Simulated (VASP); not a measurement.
# Fe (P6_3/mmc) in VASP: notebook

Fe is run at these levels: PBEsol; tasks: single point, relaxation of cell and atoms.

Program: VASP 6.6.1. These are calculated values, not measurements. Logs are shortened: lines on timing, memory, paths and dates and some standing lists are left out, and cuts for length are marked.

## (1) The cell of the first run

It takes space group P6_3/mmc (No. 194, hexagonal). Conventional cell: a = 2.429 Å, b = 2.429 Å, c = 3.842 Å, α = 90.00°, β = 90.00°, γ = 120.00°. Fe (site symmetry -6m2) has 12 Fe at 2.38 to 2.43 Å within 3.1 Å.

This isn't the form of Fe at room conditions, which is bcc.

## (2) Single point, PBEsol

Contents of INCAR:

```
PREC = Accurate
ENCUT = 520
EDIFF = 1E-7
ISMEAR = 0
SIGMA = 0.1
LREAL = F
LASPH = T
NELM = 80
ALGO = Fast
ISIF = 2
LWAVE = F
LCHARG = T
GGA = PS
LELF = T
LVHAR = T
NBANDS = 15
```

Contents of KPOINTS:

```
regular mesh
0
Gamma
  18 18 12
```

Contents of POSCAR:

```
Fe
1.0
    2.4289301009      0.0000000000      0.0000000000
   -1.2144650504      2.1035151714      0.0000000000
    0.0000000000      0.0000000000      3.8416383415
Fe
2
Direct
    0.3333333333      0.6666666667      0.2500000000
    0.6666666667      0.3333333333      0.7500000000
```

Potentials or basis: VASP PAW PBE potentials, release 64 (Fe).

Launch:

```console
> cat potpaw_PBE.64/Fe/POTCAR > POTCAR
> mpirun -np 1 vasp_std > vasp.out
```

OUTCAR:

```text
PREC = Accurate
   ENCUT = 520
   EDIFF = 1E-7
   ISMEAR = 0
   LREAL = F
   LASPH = T
   NELM = 80
   ISIF = 2
   GGA = PS

 ion  position               nearest neighbor table
   1  0.333  0.667  0.250-   2 2.38   2 2.38   2 2.38   2 2.38   2 2.38   2 2.38
   2  0.667  0.333  0.750-   1 2.38   1 2.38   1 2.38   1 2.38   1 2.38   1 2.38

  LATTYP: Found a hexagonal cell.
 ALAT       =     2.4289301009
 C/A-ratio  =     1.5816174949

  Lattice vectors:

 A1 = (   2.4289301009,   0.0000000000,   0.0000000000)
 A2 = (  -1.2144650504,   2.1035151714,   0.0000000000)
 A3 = (   0.0000000000,   0.0000000000,   3.8416383415)

Analysis of symmetry for initial positions (statically):
=====================================================================
 Subroutine PRICEL returns:
 Original cell was already a primitive cell.

 Routine SETGRP: Setting up the symmetry group for a
 hexagonal supercell.

 Subroutine GETGRP returns: Found 24 space group operations
 (whereof 12 operations were pure point group operations)
 out of a pool of 24 trial point group operations.

The static configuration has the point symmetry D_3d.
 The point group associated with its full space group is D_6h.

Analysis of symmetry for dynamics (positions and initial velocities):
=====================================================================
 Subroutine PRICEL returns:
 Original cell was already a primitive cell.

 Routine SETGRP: Setting up the symmetry group for a
 hexagonal supercell.

 Subroutine GETGRP returns: Found 24 space group operations
 (whereof 12 operations were pure point group operations)
 out of a pool of 24 trial point group operations.

The dynamic configuration has the point symmetry D_3d.
 The point group associated with its full space group is D_6h.

 Subroutine INISYM returns: Found 24 space group operations
 (whereof 12 operations are pure point group operations),
 and found     1 'primitive' translations

----------------------------------------------------------------------------------------

                                     Primitive cell

  volume of cell :      19.6280

  direct lattice vectors                    reciprocal lattice vectors
     2.428930101  0.000000000  0.000000000     0.411703902  0.237697359  0.000000000
    -1.214465050  2.103515171  0.000000000     0.000000000  0.475394717  0.000000000
     0.000000000  0.000000000  3.841638341     0.000000000  0.000000000  0.260305607

  length of vectors
     2.428930101  2.428930101  3.841638341     0.475394717  0.475394717  0.260305607

  position of ions in fractional coordinates (direct lattice)
     0.333333333  0.666666667  0.250000000
     0.666666667  0.333333333  0.750000000

  ion indices of the primitive-cell ions
   primitive index   ion index
                 1           1
                 2           2

----------------------------------------------------------------------------------------

 KPOINTS: regular mesh

Automatic generation of k-mesh.
 Grid dimensions read from file:
 generate k-points for:   18   18   12

 Generating k-lattice:

  Cartesian coordinates                     Fractional coordinates (reciprocal lattice)
     0.022872439  0.013205409  0.000000000     0.055555556  0.000000000  0.000000000
     0.000000000  0.026410818  0.000000000     0.000000000  0.055555556  0.000000000
     0.000000000  0.000000000  0.021692134     0.000000000  0.000000000  0.083333333

  Length of vectors
     0.026410818  0.026410818  0.021692134

  Shift w.r.t. Gamma in fractional coordinates (k-lattice)
     0.000000000  0.000000000  0.000000000

 Subroutine IBZKPT returns following result:
 ===========================================

 Found    259 irreducible k-points:

 Following reciprocal coordinates:
            Coordinates               Weight
  0.000000  0.000000  0.000000      1.000000
  0.055556  0.000000  0.000000      6.000000
  0.111111  0.000000  0.000000      6.000000
  0.166667  0.000000  0.000000      6.000000
  0.222222  0.000000  0.000000      6.000000
  0.277778  0.000000  0.000000      6.000000
[... 16 lines left out ...]
  0.333333  0.111111  0.000000     12.000000
  0.388889  0.111111  0.000000     12.000000
 [... further k-points ...]
   k-points           NKPTS =    259   k-points in BZ     NKDIM =    259   number of bands    NBANDS=     15
   number of dos      NEDOS =    301   number of ions     NIONS =      2
   total plane-waves  NPLWV =   9720
   dimension x,y,z NGX =    18 NGY =   18 NGZ =   30
   dimension x,y,z NGXF=    36 NGYF=   36 NGZF=   60
   ions per type =               2
   NGX,Y,Z   is equivalent  to a cutoff of  12.32, 12.32, 12.98 a.u.
   NGXF,Y,Z  is equivalent  to a cutoff of  24.64, 24.64, 25.96 a.u.
 SYSTEM =  unknown system
   PREC   = accura    normal or accurate (medium, high low for compatibility)
   ISTART =      0    job   : 0-new  1-cont  2-samecut
   ICHARG =      2    charge: 1-file 2-atom 10-const
   ISPIN  =      1    spin polarized calculation?
   LNONCOLLINEAR =      F non collinear calculations
   LSORBIT =      F    spin-orbit coupling
   LASPH  =      T    aspherical Exc in radial PAW
   ENCUT  =  520.0 eV  38.22 Ry    6.18 a.u.   4.52  4.52  7.14*2*pi/ulx,y,z
   NELM   =     80;   NELMIN=  2; NELMDL= -5     # of ELM steps
   EDIFF  = 0.1E-06   stopping-criterion for ELM
   LREAL  =      F    real-space projection
   EDIFFG = 0.1E-05   stopping-criterion for IOM
   NSW    =      0    number of steps for IOM
   IBRION =     -1    ionic relax: 0-MD 1-quasi-New 2-CG
   NFREE  =      0    steps in history (QN), initial steepest desc. (CG)
   ISIF   =      2    stress and relaxation
   ISYM   =      2    0-nonsym 1-usesym 2-fastsym
   POTIM  = 0.5000    time-step for ionic-motion
   TEBEG  =    0.0;   TEEND  =   0.0 temperature during run
   PSTRESS=    0.0 pullay stress
   NELECT =      16.0000    total number of electrons
   NUPDOWN=      -1.0000    fix difference up-down
   EMIN   =  10.00;   EMAX   =-10.00  energy-range for DOS
   EFERMI =   0.00;   METHOD = LEGACY
   ISMEAR =     0;   SIGMA  =   0.10  broadening in eV -4-tet -1-fermi 0-gaus
   EFERMI_NEDOS =   21; number of points for ismear=-14 and -15
   IALGO  =     68    algorithm
   IMIX   =      4    mixing-type and parameters
     AMIX     =   0.40;   BMIX     =  1.00
     AMIX_MAG =   1.60;   BMIX_MAG =  1.00
  volume/ion in A,a.u.               =       9.81        66.23
  Fermi-wavevector in a.u.,A,eV,Ry     =   1.529287  2.889934 31.820217  2.338720
  Thomas-Fermi vector in A             =   2.636929
   LORBIT       =      0    0 simple, 1 ext, 2 COOP (PROOUT), +10 PAW based schemes
   GGA     = PS    functional components
   LHFCALC =     F    Hartree Fock is set to
   AEXX    =    0.0000 exact exchange contribution
   IVDW    =     0    specifies the selected vdW correction
   LEPSILON=     F    determine dielectric tensor
   LRPA    =     F    only Hartree local field effects (RPA)
 non-spin polarized calculation
 RMM-DIIS sequential band-by-band and
 Gauss-broadening in eV      SIGMA  =   0.10
  energy-cutoff  :      520.00
  volume of cell :       19.63
 maximum number of plane-waves:       548
   NGX =  9   NGY =  9   NGZ = 15

 number of electron      16.0000008 magnetization

 Free energy of the ion-electron system (eV)
  ---------------------------------------------------
  ext. energy  EPLUGINS =         0.00000000
  ---------------------------------------------------
  free energy    TOTEN  =       -17.87583675 eV

  energy without entropy =      -17.86297139  energy(sigma->0) =      -17.86940407

 E-fermi :   7.1626     XC(G=0): -14.1745

 val. band max:        7.1518492803   @ k =   0.3889   0.0000   0.3333
 cond. band min:       7.1629583478   @ k =   0.4444   0.1111   0.4167
 fundamental gap:      0.0111090675
 Fermi energy:         7.1626416512

 k-point     1 :       0.0000    0.0000    0.0000
  band No.  band energies     occupation
      1      -2.0016      2.00000
      2       1.9854      2.00000
      3       5.4203      2.00000
      4       5.4203      2.00000
      5       5.5529      2.00000
      6       5.9157      2.00000
      7       5.9157      2.00000
      8       6.2820      2.00000
      9       6.2820      2.00000
     10       7.6923      0.00000
     11       7.9286      0.00000
     12       7.9286      0.00000
     13      16.3065      0.00000
     14      29.3782      0.00000
     15      33.1553      0.00000

 k-point     2 :       0.0556    0.0000    0.0000
  band No.  band energies     occupation
      1      -1.8828      2.00000
      2       2.0641      2.00000
      3       5.2392      2.00000
      4       5.4888      2.00000
      5       5.7069      2.00000
      6       5.8804      2.00000
      7       5.9757      2.00000
      8       6.1979      2.00000
      9       6.2341      2.00000
     10       6.8847      1.99992
     11       7.9521      0.00000
     12       8.8852      0.00000
     13      16.3111      0.00000
     14      28.9569      0.00000
     15      31.7391      0.00000

 k-point     3 :       0.1111    0.0000    0.0000
  band No.  band energies     occupation
      1      -1.5332      2.00000
      2       2.2833      2.00000
      3       4.9671      2.00000
      4       5.6896      2.00000
      5       5.7289      2.00000
      6       5.7570      2.00000
      7       5.9460      2.00000
      8       6.1040      2.00000
      9       6.1508      2.00000
     10       6.3913      2.00000
     11       8.0119      0.00000
     12      10.0454      0.00000
     13      16.3283      0.00000
     14      27.3975      0.00000
     15      30.5687      0.00000

 k-point     4 :       0.1667    0.0000    0.0000
  band No.  band energies     occupation
      1      -0.9741      2.00000
      2       2.5864      2.00000
      3       4.6757      2.00000
      4       5.0095      2.00000
      5       5.6250      2.00000
      6       5.9225      2.00000
      7       6.0077      2.00000
      8       6.2082      2.00000
      9       6.2119      2.00000
     10       6.4261      2.00000
     11       8.0866      0.00000
     12      11.2873      0.00000
     13      16.3660      0.00000
     14      25.1125      0.00000
     15      29.0548      0.00000
[... 307 lines left out ...]
 k-point    22 :       0.2778    0.1111    0.0000
  band No.  band energies     occupation
      1       1.6562      2.00000
      2       3.0473      2.00000
      3       3.3307      2.00000
      4       4.1239      2.00000
      5       5.1536      2.00000
      6       5.6946      2.00000
      7       5.8174      2.00000
      8       7.1062      1.57561
      9       7.5683      0.00000
     10       8.2045      0.00000
     11       8.2297      0.00000
     12      15.7864      0.00000
     13      16.3128      0.00000
     14      19.0733      0.00000
     15      22.3943      0.00000

 k-point    23 :       0.3333    0.1111    0.0000
  band No.  band energies     occupation
      1       2.2486      2.00000
      2       2.8767      2.00000
      3       3.0495      2.00000
      4       4.3292      2.00000
      5       5.0763      2.00000
      6       5.6553      2.00000
      7       5.8833      2.00000
      8       7.5250      0.00000
      9       7.9006      0.00000
     10       8.2248      0.00000
     11       8.9365      0.00000
     12      15.0289      0.00000
     13      17.1872      0.00000
     14      18.8874      0.00000
     15      21.6315      0.00000

 k-point    24 :       0.3889    0.1111    0.0000
  band No.  band energies     occupation
      1       2.5434      2.00000
      2       2.7582      2.00000
      3       2.8785      2.00000
      4       4.5886      2.00000
      5       5.0423      2.00000
      6       5.5359      2.00000
      7       6.0298      2.00000
      8       7.8838      0.00000
      9       8.0840      0.00000
     10       8.2363      0.00000
     11       9.7973      0.00000
     12      13.4291      0.00000
     13      18.5119      0.00000
     14      19.4227      0.00000
     15      21.0726      0.00000

 [... further k-points ...]
[... 5 lines left out ...]
  --------------------------------------------------------------------------------------
  -------------------------------------------------------------------------------------
  Total       -0.0444081     -0.0444081     -0.0612995     -0.0000000      0.0000000     -0.0000000
  in kB       -3.6248980     -3.6248980     -5.0036901     -0.0000000      0.0000000     -0.0000000
  external PRESSURE =      -4.0844953 kB  Pullay stress =       0.0000000 kB

 VOLUME and BASIS-vectors are now :
 -----------------------------------------------------------------------------
  energy-cutoff  :      520.00
  volume of cell :       19.63
      direct lattice vectors                 reciprocal lattice vectors
     2.428930101  0.000000000  0.000000000     0.411703902  0.237697359  0.000000000
    -1.214465050  2.103515171  0.000000000     0.000000000  0.475394717  0.000000000
     0.000000000  0.000000000  3.841638341     0.000000000  0.000000000  0.260305607

 POSITION                                       TOTAL-FORCE (eV/Angst)
 -----------------------------------------------------------------------------------
     -0.00000      1.40234      0.96041        -0.000000      0.000000      0.000000
      1.21447      0.70117      2.88123         0.000000     -0.000000      0.000000
 -----------------------------------------------------------------------------------
    total drift:                                0.000000     -0.000000     -0.000000

  FREE ENERGIE OF THE ION-ELECTRON SYSTEM (eV)
  ---------------------------------------------------
  free  energy   TOTEN  =       -17.8758367493 eV

  energy  without entropy=      -17.8629713918  energy(sigma->0) =      -17.86940407
```

It took 2.2 min on 1 thread of AMD EPYC 7R13, shared host; peak memory 0.15 GiB.

Results:

* Free energy: -17.8758 eV
* Pressure: -0.4 GPa
* Band gap on the k mesh: zero (bands 8 and 9 overlap by 2.04 eV)

Stress tensor (GPa, compression positive):
```
-0.36  0.00  0.00
 0.00 -0.36  0.00
 0.00  0.00 -0.50
```

Levels at points of the mesh, in eV from the Fermi level:
```tsv
k point	band 6	band 7	band 8	band 9	band 10	band 11
(0.00, 0.00, 0.00)	-1.25	-1.25	-0.88	-0.88	0.53	0.77
(0.50, 0.00, 0.00)	-1.60	-1.12	0.88	1.12	1.16	2.82
(0.00, 0.00, 0.50)	-1.87	-1.87	-1.87	0.35	0.35	0.35
(0.50, 0.00, 0.50)	-0.67	0.12	0.12	1.03	1.03	2.58
```

Caveat: the PAW data sets were made with another functional, which shifts forces and pressure a little; the run has no spin polarisation. Spin polarisation is off, so any magnetic state and its effect on volume and gap are missing.

## (3) Relaxation of cell and atoms, PBEsol

Contents of INCAR:

```
SYSTEM = Fe
ALGO     = Fast           ! electronic algorithm
EDIFF    = 1E-6           ! SCF threshold, eV
EDIFFG   = -0.01          ! ionic threshold
ENCUT    = 600            ! plane-wave cutoff, eV
GGA      = PS             ! functional
IBRION   = 2              ! ionic algorithm
ISIF     = 3              ! what is computed and relaxed
ISMEAR   = 0              ! smearing method
LASPH    = .TRUE.         ! aspherical terms in the spheres
LCHARG   = .FALSE.        ! write CHGCAR
LREAL    = .FALSE.        ! projectors in reciprocal space
LWAVE    = .FALSE.        ! write WAVECAR
NELM     = 80             ! most SCF steps
NSW      = 80             ! ionic steps
PREC     = Accurate       ! precision mode
SIGMA    = 0.1            ! smearing width, eV
```

Contents of KPOINTS:

```
k-points
0
G
  18 18 12
  0 0 0
```

Contents of POSCAR:

```
Fe
1.0
    2.4295156967      0.0000000000      0.0000000000
   -1.2147578483      2.1040223122      0.0000000000
    0.0000000000      0.0000000000      3.8394765837
Fe
2
Direct
    0.3333333333      0.6666666667      0.2500000000
    0.6666666667      0.3333333333      0.7500000000
```

Potentials or basis: VASP PAW PBE potentials, release 64 (Fe).

Launch:

```console
> cat potpaw_PBE.64/Fe/POTCAR > POTCAR
> mpirun -np 1 vasp_std > vasp.out
```

OUTCAR:

```text
SYSTEM = Fe
   EDIFF = 1E-6
   EDIFFG = -0.01
   ENCUT = 600
   GGA = PS
   IBRION = 2
   ISIF = 3
   ISMEAR = 0
   LASPH = .TRUE.
   LREAL = .FALSE.
   NELM = 80
   NSW = 80
   PREC = Accurate

 ion  position               nearest neighbor table
   1  0.333  0.667  0.250-   2 2.38   2 2.38   2 2.38   2 2.38   2 2.38   2 2.38
   2  0.667  0.333  0.750-   1 2.38   1 2.38   1 2.38   1 2.38   1 2.38   1 2.38

  LATTYP: Found a hexagonal cell.
 ALAT       =     2.4295156967
 C/A-ratio  =     1.5803464818

  Lattice vectors:

 A1 = (   2.4295156967,   0.0000000000,   0.0000000000)
 A2 = (  -1.2147578483,   2.1040223122,   0.0000000000)
 A3 = (   0.0000000000,   0.0000000000,   3.8394765837)

Analysis of symmetry for initial positions (statically):
=====================================================================
 Subroutine PRICEL returns:
 Original cell was already a primitive cell.
[... 371 lines left out ...]

 k-point     1 :       0.0000    0.0000    0.0000
  band No.  band energies     occupation
      1      -1.9913      2.00000
      2       1.9951      2.00000
      3       5.4359      2.00000
      4       5.4359      2.00000
      5       5.5738      2.00000
      6       5.9338      2.00000
      7       5.9338      2.00000
      8       6.2974      2.00000
      9       6.2974      2.00000
     10       7.7220      0.00000
     11       7.9515      0.00000
     12       7.9515      0.00000
[... 331 lines left out ...]
 k-point    24 :       0.3889    0.1111    0.0000
  band No.  band energies     occupation
      1       2.5536      2.00000
      2       2.7685      2.00000
      3       2.8888      2.00000
      4       4.6019      2.00000
      5       5.0553      2.00000
      6       5.5545      2.00000
      7       6.0502      2.00000
      8       7.9064      0.00000
      9       8.1060      0.00000
     10       8.2619      0.00000
     11       9.8220      0.00000
     12      13.4588      0.00000

 [... further k-points ...]
[... 5 lines left out ...]
  --------------------------------------------------------------------------------------
  -------------------------------------------------------------------------------------
  Total       -0.0133224     -0.0133224      0.0096927     -0.0000000      0.0000000      0.0000000
  in kB       -1.0893664     -1.0893664      0.7925740     -0.0000000      0.0000000      0.0000000
  external PRESSURE =      -0.4620529 kB  Pullay stress =       0.0000000 kB
[... 17 lines left out ...]
  FREE ENERGIE OF THE ION-ELECTRON SYSTEM (eV)
  ---------------------------------------------------
  free  energy   TOTEN  =       -17.8751516572 eV

  energy  without entropy=      -17.8623102806  energy(sigma->0) =      -17.86873097

 reached required accuracy - stopping structural energy minimisation
```

Run time: 4.5 min. Hardware: 1 thread of AMD EPYC 7R13, shared host; peak memory 0.17 GiB.

Results:

* Free energy: -17.8752 eV
* Relaxed volume: 9.80 Å³/atom
* Relaxed cell: a = 2.428 Å, b = 2.428 Å, c = 3.838 Å, α = 90.00°, β = 90.00°, γ = 120.00°
* Space group after relaxing (to 0.1 Å): P6_3/mmc (No. 194)
* Energy gained by relaxing: 0.0 meV/atom
* Ionic steps: 6
* Pressure after relaxing: 0.0 GPa
* Band gap on the k mesh: zero (bands 8 and 9 overlap by 2.05 eV)

Stress tensor (GPa, compression positive):
```
-0.11  0.00  0.00
 0.00 -0.11  0.00
 0.00  0.00  0.08
```

Final structure:
```xyz
2
Lattice="2.4280 0.0000 0.0000 -1.2140 2.1027 0.0000 0.0000 0.0000 3.8378" Properties=species:S:1:pos:R:3 pbc="T T T"
Fe    0.0000    1.4018    0.9594
Fe    1.2140    0.7009    2.8783
```

Caveat: the PAW data sets were made with another functional, which shifts forces and pressure a little; the run has no spin polarisation.
